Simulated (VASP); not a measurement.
# Ga16P16H (a cell with a defect) in VASP: further runs

The runs below take Ga16P16H (a cell with a defect) through single point, with PBE.

Program: VASP 6.6.1. These are calculated values, not measurements. Logs are shortened: lines on timing, memory, paths and dates and some standing lists are left out, and cuts for length are marked.

## (1) The cell of the first run

The cell holds a defect, 33 atoms: a = 9.442 Å, b = 9.442 Å, c = 9.442 Å, α = 109.47°, β = 109.47°, γ = 109.47°.

## (2) Single point, PBE

The input, INCAR:

```
  PREC = Accurate
  ENCUT = 400
  EDIFF = 1E-6
  ISMEAR = -1
  SIGMA = 0.01
  LREAL = Auto
  LASPH = T
  NELM = 120
  ALGO = Normal
  ISIF = 2
  LWAVE = F
  LCHARG = F
  GGA = PE
  NBANDS = 166
  NELECT = 290.0
  GGA_COMPAT = F
```

The input, KPOINTS:

```
Automatic mesh
0
Gamma
  1 1 1
```

The input, POSCAR:

```
Ga16P16H
1.0
   -5.4516250000      5.4516250000     -5.4516250000
    5.4516250000      5.4516250000      5.4516250000
    5.4516250000     -5.4516250000     -5.4516250000
Ga P H
16 16 1
Direct
   -0.0006252925     -0.0057307465     -0.0002177021
   -0.0053929749      0.2475593159      0.7485878996
   -0.0053884807      0.4989800614      0.4971722526
   -0.0006229076      0.7501740461      0.2438759897
    0.2457092674      0.0012286427      0.7482679485
    0.2533964699      0.2519017785      0.5015117059
    0.2457087566      0.4986584280      0.2508386962
    0.2942469130      0.7501590318     -0.0002294784
    0.4972186085      0.0016484559      0.5023862189
    0.4972177239      0.2527774107      0.2512562414
    0.4979604730      0.5038812280     -0.0002289403
    0.4979604210      0.7501612705      0.7534868330
    0.7440240445     -0.0037761638      0.2458332331
    0.7517111378      0.2484580284     -0.0002135781
    0.7552058987      0.5060268908      0.7556345414
    0.7517148400      0.7501782366      0.4980687069
   -0.0031591490     -0.0001339916      0.7504487358
    0.0007758801      0.2504104677      0.5000215043
   -0.0031612081      0.5008390531      0.2494742496
    0.0175668234      0.7501300822     -0.0002622136
    0.2461757067     -0.0004840269      0.4988027437
    0.2461760843      0.2491928756      0.2491253598
    0.2436932326      0.4890912173     -0.0002696799
    0.2436972591      0.7501238122      0.7387047511
    0.5047054345      0.0112225874      0.2608308877
    0.5004838258      0.2497161978     -0.0002565702
    0.5015481847      0.5002911762      0.7499012165
    0.5004849608      0.7501350845      0.4993235630
    0.7514381764      0.0000465903     -0.0002785752
    0.7471593934      0.2511448966      0.7501065012
    0.7471597513      0.5004956329      0.5007519974
    0.7514405099      0.7501127517      0.2496566343
    0.4871640125      0.7502819059     -0.0001055219
```

Potentials or basis: VASP PAW PBE potentials, release 64 (Ga_d, P, H).

Started as:

```bash
> cat potpaw_PBE.64/Ga_d/POTCAR potpaw_PBE.64/P/POTCAR potpaw_PBE.64/H/POTCAR > POTCAR
> mpirun -np 1 vasp_gam > vasp.out
```

OUTCAR:

```text
PREC = Accurate
   ENCUT = 400
   EDIFF = 1E-6
   ISMEAR = -1
   LREAL = Auto
   LASPH = T
   NELM = 120
   ISIF = 2
   GGA = PE
   NELECT = 290.0

 ion  position               nearest neighbor table
   1  0.999  0.994  1.000-  29 2.36  17 2.36  22 2.36  20 2.37
   2  0.995  0.248  0.749-  23 2.34  17 2.35  30 2.35  18 2.38
   3  0.995  0.499  0.497-  24 2.34  19 2.35  31 2.35  18 2.38
   4  0.999  0.750  0.244-  32 2.36  19 2.36  21 2.36  20 2.37
   5  0.246  0.001  0.748-  24 2.34  21 2.35  17 2.35  26 2.38
   6  0.253  0.252  0.502-  27 2.34  21 2.35  22 2.35  18 2.38
   7  0.246  0.499  0.251-  23 2.34  22 2.35  19 2.35  28 2.38
   8  0.294  0.750  1.000-  33 1.82  23 2.35  24 2.35  25 2.35  20 2.61
   9  0.497  0.002  0.502-  25 2.34  30 2.35  21 2.35  28 2.38
  10  0.497  0.253  0.251-  25 2.34  31 2.35  22 2.35  26 2.38
  11  0.498  0.504  1.000-  23 2.36  32 2.36  27 2.36  26 2.41
  12  0.498  0.750  0.753-  24 2.36  29 2.36  27 2.36  28 2.41
  13  0.744  0.996  0.246-  25 2.36  29 2.36  32 2.36  18 2.41
  14  0.752  0.248  1.000-  29 2.34  30 2.35  19 2.35  26 2.38
[... 16 lines left out ...]
  31  0.747  0.500  0.501-  10 2.35  16 2.35   3 2.35  15 2.36
  32  0.751  0.750  0.250-  16 2.34   4 2.36  13 2.36  11 2.36
  33  0.487  0.750  1.000-   8 1.82

  LATTYP: Found a body centered cubic cell.
 ALAT       =    10.9032500000

  Lattice vectors:

 A1 = (  -5.4516250000,   5.4516250000,  -5.4516250000)
 A2 = (   5.4516250000,   5.4516250000,   5.4516250000)
 A3 = (   5.4516250000,  -5.4516250000,  -5.4516250000)

Analysis of symmetry for initial positions (statically):
=====================================================================
 Subroutine PRICEL returns:
 Original cell was already a primitive cell.

 Routine SETGRP: Setting up the symmetry group for a
 body centered cubic supercell.

 Subroutine GETGRP returns: Found  2 space group operations
 (whereof  1 operations were pure point group operations)
 out of a pool of 48 trial point group operations.

The static configuration has the point symmetry C_1 .
 The point group associated with its full space group is C_1h.

Analysis of symmetry for dynamics (positions and initial velocities):
=====================================================================
 Subroutine PRICEL returns:
 Original cell was already a primitive cell.

 Routine SETGRP: Setting up the symmetry group for a
 body centered cubic supercell.

 Subroutine GETGRP returns: Found  2 space group operations
 (whereof  1 operations were pure point group operations)
 out of a pool of 48 trial point group operations.

The dynamic configuration has the point symmetry C_1 .
 The point group associated with its full space group is C_1h.

 Subroutine INISYM returns: Found  2 space group operations
 (whereof  1 operations are pure point group operations),
 and found     1 'primitive' translations

----------------------------------------------------------------------------------------

                                     Primitive cell

  volume of cell :     648.0939

  direct lattice vectors                    reciprocal lattice vectors
    -5.451625000  5.451625000 -5.451625000     0.000000000  0.091715773 -0.091715773
     5.451625000  5.451625000  5.451625000     0.091715773  0.091715773  0.000000000
     5.451625000 -5.451625000 -5.451625000     0.091715773  0.000000000 -0.091715773

  length of vectors
     9.442491484  9.442491484  9.442491484     0.129705690  0.129705690  0.129705690

  position of ions in fractional coordinates (direct lattice)
     0.999374708  0.994269254  0.999782298
     0.994607025  0.247559316  0.748587900
     0.994611519  0.498980061  0.497172253
     0.999377092  0.750174046  0.243875990
     0.245709267  0.001228643  0.748267949
     0.253396470  0.251901778  0.501511706
[... 25 lines left out ...]
     0.751440510  0.750112752  0.249656634
     0.487164013  0.750281906  0.999894478

  ion indices of the primitive-cell ions
   primitive index   ion index
                 1           1
                 2           2
                 3           3
                 4           4
                 5           5
                 6           6
[... 25 lines left out ...]
                32          32
                33          33

----------------------------------------------------------------------------------------

 KPOINTS: Automatic mesh

Automatic generation of k-mesh.
 Grid dimensions read from file:
 generate k-points for:    1    1    1

 Generating k-lattice:

  Cartesian coordinates                     Fractional coordinates (reciprocal lattice)
     0.000000000  0.091715773 -0.091715773     1.000000000  0.000000000  0.000000000
     0.091715773  0.091715773  0.000000000     0.000000000  1.000000000  0.000000000
     0.091715773  0.000000000 -0.091715773     0.000000000  0.000000000  1.000000000

  Length of vectors
     0.129705690  0.129705690  0.129705690

  Shift w.r.t. Gamma in fractional coordinates (k-lattice)
     0.000000000  0.000000000  0.000000000

 Subroutine IBZKPT returns following result:
 ===========================================

 Found      1 irreducible k-points:

 Following reciprocal coordinates:
            Coordinates               Weight
  0.000000  0.000000  0.000000      1.000000
   k-points           NKPTS =      1   k-points in BZ     NKDIM =      1   number of bands    NBANDS=    166
   number of dos      NEDOS =    301   number of ions     NIONS =     33
   total plane-waves  NPLWV = 262144
   dimension x,y,z NGX =    64 NGY =   64 NGZ =   64
   dimension x,y,z NGXF=   128 NGYF=  128 NGZF=  128
   ions per type =              16  16   1
   NGX,Y,Z   is equivalent  to a cutoff of  11.27, 11.27, 11.27 a.u.
   NGXF,Y,Z  is equivalent  to a cutoff of  22.54, 22.54, 22.54 a.u.
 SYSTEM =  unknown system
   PREC   = accura    normal or accurate (medium, high low for compatibility)
   ISTART =      0    job   : 0-new  1-cont  2-samecut
   ICHARG =      2    charge: 1-file 2-atom 10-const
   ISPIN  =      1    spin polarized calculation?
   LNONCOLLINEAR =      F non collinear calculations
   LSORBIT =      F    spin-orbit coupling
   LASPH  =      T    aspherical Exc in radial PAW
   ENCUT  =  400.0 eV  29.40 Ry    5.42 a.u.  15.40 15.40 15.40*2*pi/ulx,y,z
   NELM   =    120;   NELMIN=  2; NELMDL= -5     # of ELM steps
   EDIFF  = 0.1E-05   stopping-criterion for ELM
   LREAL  =      T    real-space projection
   EDIFFG = 0.1E-04   stopping-criterion for IOM
   NSW    =      0    number of steps for IOM
   IBRION =     -1    ionic relax: 0-MD 1-quasi-New 2-CG
   NFREE  =      0    steps in history (QN), initial steepest desc. (CG)
   ISIF   =      2    stress and relaxation
   ISYM   =      2    0-nonsym 1-usesym 2-fastsym
   POTIM  = 0.5000    time-step for ionic-motion
   TEBEG  =    0.0;   TEEND  =   0.0 temperature during run
   PSTRESS=    0.0 pullay stress
   NELECT =     290.0000    total number of electrons
   NUPDOWN=      -1.0000    fix difference up-down
   EMIN   =  10.00;   EMAX   =-10.00  energy-range for DOS
   EFERMI =   0.00;   METHOD = LEGACY
   ISMEAR =    -1;   SIGMA  =   0.01  broadening in eV -4-tet -1-fermi 0-gaus
   EFERMI_NEDOS =   21; number of points for ismear=-14 and -15
   IALGO  =     38    algorithm
   IMIX   =      4    mixing-type and parameters
     AMIX     =   0.40;   BMIX     =  1.00
     AMIX_MAG =   1.60;   BMIX_MAG =  1.00
  volume/ion in A,a.u.               =      19.64       132.53
  Fermi-wavevector in a.u.,A,eV,Ry     =   1.252165  2.366249 21.332805  1.567917
  Thomas-Fermi vector in A             =   2.386078
   LORBIT       =      0    0 simple, 1 ext, 2 COOP (PROOUT), +10 PAW based schemes
   GGA     = PE    functional components
   LHFCALC =     F    Hartree Fock is set to
   AEXX    =    0.0000 exact exchange contribution
   IVDW    =     0    specifies the selected vdW correction
   LEPSILON=     F    determine dielectric tensor
   LRPA    =     F    only Hartree local field effects (RPA)
 non-spin polarized calculation
  energy-cutoff  :      400.00
  volume of cell :      648.09
 maximum number of plane-waves:      5925
 NGX is ok and might be reduce to    64
   NGX = 31   NGY = 31   NGZ = 31

 number of electron     289.9999998 magnetization

 Free energy of the ion-electron system (eV)
  ---------------------------------------------------
  ext. energy  EPLUGINS =         0.00000000
  ---------------------------------------------------
  free energy    TOTEN  =      -139.13829004 eV

  energy without entropy =     -139.13829004  energy(sigma->0) =     -139.13829004

 E-fermi :   5.0776     XC(G=0):  -9.8732

 val. band max:        4.7863891368   @ k =   0.0000   0.0000   0.0000
 cond. band min:       6.3597082336   @ k =   0.0000   0.0000   0.0000
 fundamental gap:      1.5733190968
 Fermi energy:         5.0776143400

 k-point     1 :       0.0000    0.0000    0.0000
  band No.  band energies     occupation
      1     -10.0408      2.00000
      2     -10.0408      2.00000
      3     -10.0171      2.00000
      4     -10.0103      2.00000
      5     -10.0103      2.00000
      6     -10.0095      2.00000
[... 149 lines left out ...]
    156       7.8043      0.00000
    157       7.8259      0.00000
 [bands above 157 left out]

------------------------ aborting loop because EDIFF is reached ----------------------------------------

  FORCE on cell =-STRESS in cart. coord.  units (eV):
  Direction    XX          YY          ZZ          XY          YZ          ZX
  --------------------------------------------------------------------------------------
  -------------------------------------------------------------------------------------
  Total       21.6664227     21.6634761     21.6634761      0.8148789      0.8235417     -0.8148789
  in kB       53.5623815     53.5550973     53.5550973      2.0144929      2.0359085     -2.0144929
  external PRESSURE =      53.5575254 kB  Pullay stress =       0.0000000 kB

 VOLUME and BASIS-vectors are now :
 -----------------------------------------------------------------------------
  energy-cutoff  :      400.00
  volume of cell :      648.09
      direct lattice vectors                 reciprocal lattice vectors
    -5.451625000  5.451625000 -5.451625000     0.000000000  0.091715773 -0.091715773
     5.451625000  5.451625000  5.451625000     0.091715773  0.091715773  0.000000000
     5.451625000 -5.451625000 -5.451625000     0.091715773  0.000000000 -0.091715773

 POSITION                                       TOTAL-FORCE (eV/Angst)
 -----------------------------------------------------------------------------------
      5.42261      5.41816     -5.47827        -0.004211     -0.006170     -0.004197
      0.00840      2.69080     -8.15364         0.000300      0.000238      0.000190
      0.00840      5.43210     -5.41239         0.000300     -0.000190     -0.000238
     -0.02904      8.20838     -2.68808        -0.004211      0.004197      0.006170
      2.74646     -2.73306     -5.41209         0.000728     -0.000037     -0.000762
      2.72591      0.02064     -2.74220         0.001997      0.000418     -0.000418
[... 25 lines left out ...]
      1.35380      6.82487     -1.36827         0.002228     -0.001855     -0.004342
      6.88547      1.29504     -4.01663        -0.005985      0.005050     -0.005050
 -----------------------------------------------------------------------------------
    total drift:                                0.000215     -0.148779     -0.148210

  FREE ENERGIE OF THE ION-ELECTRON SYSTEM (eV)
  ---------------------------------------------------
  free  energy   TOTEN  =      -139.1382900399 eV

  energy  without entropy=     -139.1382900399  energy(sigma->0) =     -139.13829004
```

It took 3.8 min on 1 thread of Intel Xeon 8481C, shared host; peak memory 0.55 GiB.

What came out:

```
Free energy   : -139.1383 eV
Largest force : 0.009 eV/Å
```

Forces on the atoms (eV/Å):
```
Ga  -0.004 -0.006 -0.004
Ga   0.000  0.000  0.000
Ga   0.000  0.000  0.000
Ga  -0.004  0.004  0.006
Ga   0.001  0.000 -0.001
Ga   0.002  0.000  0.000
Ga   0.001  0.001  0.000
Ga   0.001 -0.001  0.001
Ga  -0.001 -0.001  0.000
Ga  -0.001  0.000  0.001
Ga   0.000 -0.001  0.000
Ga   0.000  0.000  0.001
Ga   0.002  0.000  0.000
Ga   0.000 -0.003 -0.001
Ga   0.006  0.005 -0.005
Ga   0.000  0.001  0.003
P    0.000  0.000  0.000
P    0.003  0.001 -0.001
P    0.000  0.000  0.000
P   -0.001  0.001 -0.001
P    0.000 -0.001  0.000
P    0.000  0.000  0.001
P    0.002  0.000  0.002
P    0.002 -0.002  0.000
P    0.000 -0.001  0.001
P    0.000 -0.001  0.000
P   -0.005 -0.003  0.003
P    0.000  0.000  0.001
P    0.002  0.004  0.002
P   -0.001  0.001  0.002
P   -0.001 -0.002 -0.001
P    0.002 -0.002 -0.004
H   -0.006  0.005 -0.005
```

Caveat: the k points lie up to 0.81 Å⁻¹ apart, too coarse for converged energies, forces and pressures; the cell carries a net charge on a neutralising background, which shifts energy and pressure; the cell is charged against a uniform background, so pressure and absolute levels hang on convention.

(Continued in part 2 of 2.)
